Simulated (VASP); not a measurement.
# Mg7Fe (P1) in VASP: single point with PBE

Aim: the single point of Mg7Fe with PBE.

All numbers are computed with VASP 6.6.1; they aren't measurements. Logs are shortened: lines on timing, memory, paths and dates and some standing lists are left out, and cuts for length are marked.

**1. The cell of the first run**

The typed cell holds 8 atoms: a = 6.130 Å, b = 6.130 Å, c = 4.909 Å, α = 90.00°, β = 90.00°, γ = 120.00°.

**2. Single point, PBE, collinear spin, ferromagnetic start (atoms moved at random)**

INCAR

```
SYSTEM = Mg7Fe
  PREC = Accurate
  ENCUT = 520
  EDIFF = 1E-7
  ISMEAR = -1
  SIGMA = 0.05
  LREAL = .FALSE.
  LASPH = .TRUE.
  NELM = 150
  ALGO = Normal
  ISIF = 2
  LWAVE = .FALSE.
  LCHARG = .FALSE.
  ISPIN = 2
  MAGMOM = 3 0 0 0 0 0 0 0
  LORBIT = 11
  LMAXMIX = 4
  GGA = PE
  NBANDS = 25
```

KPOINTS

```
regular mesh
0
G
  5 5 6
  0 0 0
```

POSCAR

```
Mg7Fe
1.0
    6.1301789719      0.0000000000      0.0000000000
   -3.0650894860      5.3088907194      0.0000000000
    0.0000000000      0.0000000000      4.9088930000
Fe Mg
1 7
Direct
   -0.0034370000     -0.0030520000      0.0050390000
    0.3348200000      0.6565170000      0.5033210000
    0.8491600000      0.6902130000      0.5060070000
    0.8431680000      0.1573220000      0.5052250000
    0.3118010000      0.1564320000      0.4909790000
    1.0070660000      0.5050980000      0.0108440000
    0.4962650000      0.5007100000     -0.0064180000
    0.4922840000      0.0035540000      0.0067710000
```

Potentials or basis: VASP PAW PBE potentials, release 64 (Fe, Mg).

The run is started by

```bash
$ cat potpaw_PBE.64/Fe/POTCAR potpaw_PBE.64/Mg/POTCAR > POTCAR
$ mpirun -np 1 vasp_std > vasp.out
```

OUTCAR:

```text
SYSTEM = Mg7Fe
   PREC = Accurate
   ENCUT = 520
   EDIFF = 1E-7
   ISMEAR = -1
   LREAL = .FALSE.
   LASPH = .TRUE.
   NELM = 150
   ISIF = 2
   ISPIN = 2
   LORBIT = 11
   GGA = PE

 ion  position               nearest neighbor table
   1  0.997  0.997  0.005-   5 2.91   3 2.94   3 2.95   4 2.97   4 2.97   8 3.02   5 3.03   6 3.05
                             7 3.06   7 3.08   6 3.08   8 3.11
   2  0.335  0.657  0.503-   7 2.94   6 2.98   5 3.00   7 3.02   4 3.04   6 3.04   3 3.05   8 3.06
                             8 3.08   3 3.09   4 3.09   5 3.14
   3  0.849  0.690  0.506-   5 2.85   4 2.88   1 2.94   1 2.95   6 3.04   7 3.04   2 3.05   6 3.08
                             2 3.09   7 3.14   4 3.25   5 3.28
   4  0.843  0.157  0.505-   5 2.88   3 2.88   1 2.97   1 2.97   2 3.04   6 3.05   8 3.08   8 3.09
                             2 3.09   6 3.09   3 3.25   5 3.26
   5  0.312  0.156  0.491-   3 2.85   4 2.88   1 2.91   8 2.96   2 3.00   1 3.03   7 3.05   7 3.07
                             8 3.09   2 3.14   4 3.26   3 3.28
   6  0.007  0.505  0.011-   2 2.98   7 3.01   8 3.02   3 3.04   2 3.04   1 3.05   4 3.05   3 3.08
                             1 3.08   4 3.09   8 3.12   7 3.12
   7  0.496  0.501  0.994-   2 2.94   6 3.01   2 3.02   8 3.04   3 3.04   5 3.05   1 3.06   5 3.07
                             1 3.08   8 3.10   6 3.12   3 3.14
   8  0.492  0.004  0.007-   5 2.96   6 3.02   1 3.02   7 3.04   2 3.06   4 3.08   2 3.08   4 3.09
                             5 3.09   7 3.10   1 3.11   6 3.12

  LATTYP: Found a hexagonal cell.
 ALAT       =     6.1301789719
 C/A-ratio  =     0.8007748261

  Lattice vectors:

 A1 = (   6.1301789719,   0.0000000000,   0.0000000000)
 A2 = (  -3.0650894860,   5.3088907194,   0.0000000000)
 A3 = (   0.0000000000,   0.0000000000,   4.9088930000)

Analysis of symmetry for initial positions (statically):
=====================================================================
 Subroutine PRICEL returns:
 Original cell was already a primitive cell.

 Routine SETGRP: Setting up the symmetry group for a
 hexagonal supercell.

 Subroutine GETGRP returns: Found  1 space group operations
 (whereof  1 operations were pure point group operations)
 out of a pool of 24 trial point group operations.

The static configuration has the point symmetry C_1 .

Analysis of symmetry for dynamics (positions and initial velocities):
=====================================================================
 Subroutine PRICEL returns:
 Original cell was already a primitive cell.

 Routine SETGRP: Setting up the symmetry group for a
 hexagonal supercell.

 Subroutine GETGRP returns: Found  1 space group operations
 (whereof  1 operations were pure point group operations)
 out of a pool of 24 trial point group operations.

The dynamic configuration has the point symmetry C_1 .

Analysis of structural, dynamic, and magnetic symmetry:
=====================================================================
 Subroutine PRICEL returns:
 Original cell was already a primitive cell.

 Routine SETGRP: Setting up the symmetry group for a
 hexagonal supercell.

 Subroutine GETGRP returns: Found  1 space group operations
 (whereof  1 operations were pure point group operations)
 out of a pool of 24 trial point group operations.

The overall configuration has the point symmetry C_1 .

 Subroutine INISYM returns: Found  1 space group operations
 (whereof  1 operations are pure point group operations),
 and found     1 'primitive' translations

----------------------------------------------------------------------------------------

                                     Primitive cell

  volume of cell :     159.7572

  direct lattice vectors                    reciprocal lattice vectors
     6.130178972  0.000000000  0.000000000     0.163127374  0.094181633  0.000000000
    -3.065089486  5.308890719  0.000000000     0.000000000  0.188363267  0.000000000
     0.000000000  0.000000000  4.908893000     0.000000000  0.000000000  0.203711916

  length of vectors
     6.130178972  6.130178972  4.908893000     0.188363267  0.188363267  0.203711916

  position of ions in fractional coordinates (direct lattice)
     0.996563000  0.996948000  0.005039000
     0.334820000  0.656517000  0.503321000
     0.849160000  0.690213000  0.506007000
     0.843168000  0.157322000  0.505225000
     0.311801000  0.156432000  0.490979000
     0.007066000  0.505098000  0.010844000
     0.496265000  0.500710000  0.993582000
     0.492284000  0.003554000  0.006771000

  ion indices of the primitive-cell ions
   primitive index   ion index
                 1           1
                 2           2
                 3           3
                 4           4
                 5           5
                 6           6
                 7           7
                 8           8

----------------------------------------------------------------------------------------

 KPOINTS: regular mesh

Automatic generation of k-mesh.
 Grid dimensions read from file:
 generate k-points for:    5    5    6

 Generating k-lattice:

  Cartesian coordinates                     Fractional coordinates (reciprocal lattice)
     0.032625475  0.018836327  0.000000000     0.200000000 -0.000000000  0.000000000
     0.000000000  0.037672653  0.000000000     0.000000000  0.200000000  0.000000000
     0.000000000  0.000000000  0.033951986     0.000000000  0.000000000  0.166666667

  Length of vectors
     0.037672653  0.037672653  0.033951986

  Shift w.r.t. Gamma in fractional coordinates (k-lattice)
     0.000000000  0.000000000  0.000000000

 Subroutine IBZKPT returns following result:
 ===========================================

 Found     76 irreducible k-points:

 Following reciprocal coordinates:
            Coordinates               Weight
  0.000000  0.000000  0.000000      1.000000
  0.200000  0.000000  0.000000      2.000000
  0.000000  0.200000  0.000000      2.000000
 -0.200000  0.200000  0.000000      2.000000
  0.400000  0.000000  0.000000      2.000000
  0.000000  0.400000  0.000000      2.000000
[... 16 lines left out ...]
 -0.400000  0.400000  0.166667      2.000000
 -0.400000 -0.000000  0.166667      2.000000
 [... further k-points ...]
   k-points           NKPTS =     76   k-points in BZ     NKDIM =     76   number of bands    NBANDS=     25
   number of dos      NEDOS =    301   number of ions     NIONS =      8
   total plane-waves  NPLWV =  92160
   dimension x,y,z NGX =    48 NGY =   48 NGZ =   40
   dimension x,y,z NGXF=    96 NGYF=   96 NGZF=   80
   ions per type =               1   7
   NGX,Y,Z   is equivalent  to a cutoff of  13.02, 13.02, 13.55 a.u.
   NGXF,Y,Z  is equivalent  to a cutoff of  26.03, 26.03, 27.09 a.u.
 SYSTEM =  Mg7Fe
   PREC   = accura    normal or accurate (medium, high low for compatibility)
   ISTART =      0    job   : 0-new  1-cont  2-samecut
   ICHARG =      2    charge: 1-file 2-atom 10-const
   ISPIN  =      2    spin polarized calculation?
   LNONCOLLINEAR =      F non collinear calculations
   LSORBIT =      F    spin-orbit coupling
   LASPH  =      T    aspherical Exc in radial PAW
   ENCUT  =  520.0 eV  38.22 Ry    6.18 a.u.  11.40 11.40  9.13*2*pi/ulx,y,z
   NELM   =    150;   NELMIN=  2; NELMDL= -5     # of ELM steps
   EDIFF  = 0.1E-06   stopping-criterion for ELM
   LREAL  =      F    real-space projection
   EDIFFG = 0.1E-05   stopping-criterion for IOM
   NSW    =      0    number of steps for IOM
   IBRION =     -1    ionic relax: 0-MD 1-quasi-New 2-CG
   NFREE  =      0    steps in history (QN), initial steepest desc. (CG)
   ISIF   =      2    stress and relaxation
   ISYM   =      2    0-nonsym 1-usesym 2-fastsym
   POTIM  = 0.5000    time-step for ionic-motion
   TEBEG  =    0.0;   TEEND  =   0.0 temperature during run
   PSTRESS=    0.0 pullay stress
   NELECT =      22.0000    total number of electrons
   NUPDOWN=      -1.0000    fix difference up-down
   EMIN   =  10.00;   EMAX   =-10.00  energy-range for DOS
   EFERMI =   0.00;   METHOD = LEGACY
   ISMEAR =    -1;   SIGMA  =   0.05  broadening in eV -4-tet -1-fermi 0-gaus
   EFERMI_NEDOS =   21; number of points for ismear=-14 and -15
   IALGO  =     38    algorithm
   IMIX   =      4    mixing-type and parameters
     AMIX     =   0.40;   BMIX     =  1.00
     AMIX_MAG =   1.60;   BMIX_MAG =  1.00
  volume/ion in A,a.u.               =      19.97       134.76
  Fermi-wavevector in a.u.,A,eV,Ry     =   0.845400  1.597574  9.724099  0.714701
  Thomas-Fermi vector in A             =   1.960582
   LORBIT       =     11    0 simple, 1 ext, 2 COOP (PROOUT), +10 PAW based schemes
   GGA     = PE    functional components
   LHFCALC =     F    Hartree Fock is set to
   AEXX    =    0.0000 exact exchange contribution
   IVDW    =     0    specifies the selected vdW correction
   LEPSILON=     F    determine dielectric tensor
   LRPA    =     F    only Hartree local field effects (RPA)
 spin polarized calculation
  energy-cutoff  :      520.00
  volume of cell :      159.76
 maximum number of plane-waves:      4326
 NGX is ok and might be reduce to    48

 number of electron      22.0000000 magnetization       2.4017813

 Free energy of the ion-electron system (eV)
  ---------------------------------------------------
  ext. energy  EPLUGINS =         0.00000000
  ---------------------------------------------------
  free energy    TOTEN  =       -17.65202487 eV

  energy without entropy =      -17.61730981  energy(sigma->0) =      -17.63466734

 E-fermi :   3.0917     XC(G=0):  -9.0818

 val. band max:        3.0849552298   @ k =  -0.2000   0.4000   0.5000
 cond. band min:       3.1022828565   @ k =  -0.4000   0.2000   0.0000
 fundamental gap:      0.0173276267
 Fermi energy:         3.0917311869

 spin component 1

 k-point     1 :       0.0000    0.0000    0.0000
  band No.  band energies     occupation
      1      -4.1349      1.00000
      2       0.1875      1.00000
      3       0.3006      1.00000
      4       0.3152      1.00000
      5       0.8009      1.00000
      6       0.8103      1.00000
[... 15 lines left out ...]
     22       7.4952      0.00000
     23       7.5360      0.00000
[... 575 lines left out ...]
      1      -3.1134      1.00000
      2      -2.0563      1.00000
      3      -0.2948      1.00000
      4       0.0138      1.00000
      5       0.4683      1.00000
      6       0.7607      1.00000
[... 15 lines left out ...]
     22       7.9660      0.00000
     23       8.8207      0.00000

 [... further k-points ...]

 spin component 2

 k-point     1 :       0.0000    0.0000    0.0000
  band No.  band energies     occupation
      1      -4.1381      1.00000
      2       0.7097      1.00000
      3       0.7964      1.00000
      4       0.8320      1.00000
      5       0.9976      1.00000
      6       1.1190      1.00000
[... 15 lines left out ...]
     22       7.7176      0.00000
     23       7.7564      0.00000
[... 575 lines left out ...]
      1      -3.1148      1.00000
      2      -2.0527      1.00000
      3      -0.1080      1.00000
      4       0.0225      1.00000
      5       0.8422      1.00000
      6       1.7215      1.00000
[... 15 lines left out ...]
     22       7.9725      0.00000
     23       8.8724      0.00000

 [... further k-points ...]

 [bands above 23 left out]

------------------------ aborting loop because EDIFF is reached ----------------------------------------

  FORCE on cell =-STRESS in cart. coord.  units (eV):
  Direction    XX          YY          ZZ          XY          YZ          ZX
  --------------------------------------------------------------------------------------
  -------------------------------------------------------------------------------------
  Total        1.7756787      1.6374063      1.1752422     -0.1444870     -0.0852456     -0.0928430
  in kB       17.8079715     16.4212621     11.7862994     -1.4490350     -0.8549136     -0.9311065
  external PRESSURE =      15.3385110 kB  Pullay stress =       0.0000000 kB

 VOLUME and BASIS-vectors are now :
 -----------------------------------------------------------------------------
  energy-cutoff  :      520.00
  volume of cell :      159.76
      direct lattice vectors                 reciprocal lattice vectors
     6.130178972  0.000000000  0.000000000     0.163127374  0.094181633  0.000000000
    -3.065089486  5.308890719  0.000000000     0.000000000  0.188363267  0.000000000
     0.000000000  0.000000000  4.908893000     0.000000000  0.000000000  0.203711916

 POSITION                                       TOTAL-FORCE (eV/Angst)
 -----------------------------------------------------------------------------------
      3.05337      5.29269      0.02474        -0.009175      0.069891     -0.043004
      0.04022      3.48538      2.47075        -0.095970      0.268406     -0.003202
      3.08994      3.66427      2.48393        -0.036304     -0.278102     -0.032852
      4.68656      0.83521      2.48010        -0.222762      0.029183      0.057848
      1.43192      0.83048      2.41016         0.225660      0.055857      0.153527
     -1.50485      2.68151      0.05323        -0.228888     -0.143021     -0.122743
      1.50747      2.65821      4.87739         0.205161      0.010650      0.143315
      3.00690      0.01887      0.03324         0.162277     -0.012865     -0.152889
 -----------------------------------------------------------------------------------
    total drift:                                0.000250      0.000371     -0.000093

  FREE ENERGIE OF THE ION-ELECTRON SYSTEM (eV)
  ---------------------------------------------------
  free  energy   TOTEN  =       -17.6520248706 eV

  energy  without entropy=      -17.6173098090  energy(sigma->0) =      -17.63466734

 total charge

# of ion       s       p       d       tot
------------------------------------------
    1        0.373   0.255   6.152   6.779
    2        0.222   0.149   0.015   0.386
    3        0.213   0.147   0.016   0.376
    4        0.213   0.146   0.016   0.374
    5        0.214   0.149   0.016   0.379
    6        0.207   0.148   0.015   0.370
    7        0.207   0.148   0.015   0.370
    8        0.207   0.146   0.014   0.368
--------------------------------------------------
tot          1.856   1.289   6.258   9.402

 magnetization (x)

# of ion       s       p       d       tot
------------------------------------------
    1        0.030   0.016   2.555   2.600
    2        0.005   0.010  -0.001   0.014
    3       -0.007  -0.004  -0.001  -0.012
    4       -0.007  -0.003  -0.001  -0.011
    5       -0.007  -0.003  -0.001  -0.011
    6       -0.005  -0.007  -0.001  -0.013
    7       -0.005  -0.007  -0.001  -0.013
    8       -0.005  -0.007  -0.001  -0.013
--------------------------------------------------
tot         -0.002  -0.005   2.549   2.542
```

Wall time 25 min (1 thread of Oxide Virtual Turin-like, shared host); peak memory 0.64 GiB.

Results:

```
Free energy                                           : -17.6520 eV
Pressure                                              : 1.5 GPa
Largest force                                         : 0.296 eV/Å
Net moment                                            : 2.40 μB per cell
Site moments                                          : Fe +2.60; Mg +0.01, -0.01 (each value once) μB
Valence electrons inside the program's atomic spheres : Fe 6.78; Mg 0.39, 0.38, 0.37 (each value once)
```

Forces in eV/Å, atoms in the order of the input:
```
Fe  -0.009  0.070 -0.043
Mg  -0.096  0.268 -0.003
Mg  -0.036 -0.278 -0.033
Mg  -0.223  0.029  0.058
Mg   0.226  0.056  0.154
Mg  -0.229 -0.143 -0.123
Mg   0.205  0.011  0.143
Mg   0.162 -0.013 -0.153
```

Stress tensor (GPa, compression positive):
```
 1.78 -0.14 -0.09
-0.14  1.64 -0.09
-0.09 -0.09  1.18
```

Caveat: the cell differs from its parent crystal (atoms moved at random).
